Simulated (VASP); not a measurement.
BN: relaxation of the atoms with PBEsol

Crystal: BN.

```xyz
4
Lattice="2.5385 0.0000 0.0000 -1.2692 2.1984 0.0000 0.0000 0.0000 4.2657" Properties=species:S:1:pos:R:3 pbc="T T T"
B     0.0000    1.4656   -0.0012
B     1.2692    0.7328    2.1316
N     0.0000    1.4656    1.5966
N     1.2692    0.7328    3.7294
```

This cell differs from its parent crystal: strained cell.

* Program: VASP 6.6.1
* Task: relaxation of the atoms
* Functional: PBEsol
* Potentials or basis: VASP PAW PBE potentials, release 64 (B, N)
* Cutoff: 520 eV
* k mesh: 9 × 9 × 6
* Occupations: gaussian, width 0.02 eV
* Spin: no spin polarisation
* Dipole correction: no
* Further INCAR settings: ALGO = Normal; EDIFF = 1e-07; IBRION = 2; EDIFFG = -0.002; NSW = 60

| Item | Value |
| --- | --- |
| Energy gained by relaxing | 0.0 meV/atom |
| Ionic steps | 3 |
| Pressure after relaxing | -4.2 GPa |
| Band gap on the k mesh | 4.91 eV (least direct gap 7.98 eV) |

Stress tensor (GPa, compression positive):
```
  0.84   0.00   0.00
  0.00   0.84   0.00
  0.00   0.00 -14.21
```

Final structure:
```yaml
crystal:
  lattice:
    - [2.53847, 0.00000, 0.00000]
    - [-1.26924, 2.19838, 0.00000]
    - [0.00000, 0.00000, 4.26569]
  atoms:
    - { symbol: B, position: [0.33333, 0.66667, 0.99977] }
    - { symbol: B, position: [0.66667, 0.33333, 0.49977] }
    - { symbol: N, position: [0.33333, 0.66667, 0.37423] }
    - { symbol: N, position: [0.66667, 0.33333, 0.87423] }
```

Levels at points of the mesh, in eV from the valence-band top:
| k point | band 5 | band 6 | band 7 | band 8 | band 9 | band 10 | band 11 | band 12 |
| --- | --- | --- | --- | --- | --- | --- | --- | --- |
| (0.00, 0.00, 0.00) | -2.01 | -0.34 | 0.00 | 0.00 | 7.98 | 8.42 | 8.42 | 9.69 |
| (0.00, 0.00, 0.50) | -1.11 | -1.11 | -1.11 | -1.11 | 9.56 | 9.56 | 9.92 | 9.92 |

Wall time 41 s on 1 thread of Intel Xeon 8259CL (shared host), peak memory 0.14 GiB.

Caveat: the cell differs from its parent crystal (strained cell); the PAW data sets were made with another functional, which shifts forces and pressure a little. A k mesh can miss the band edges.
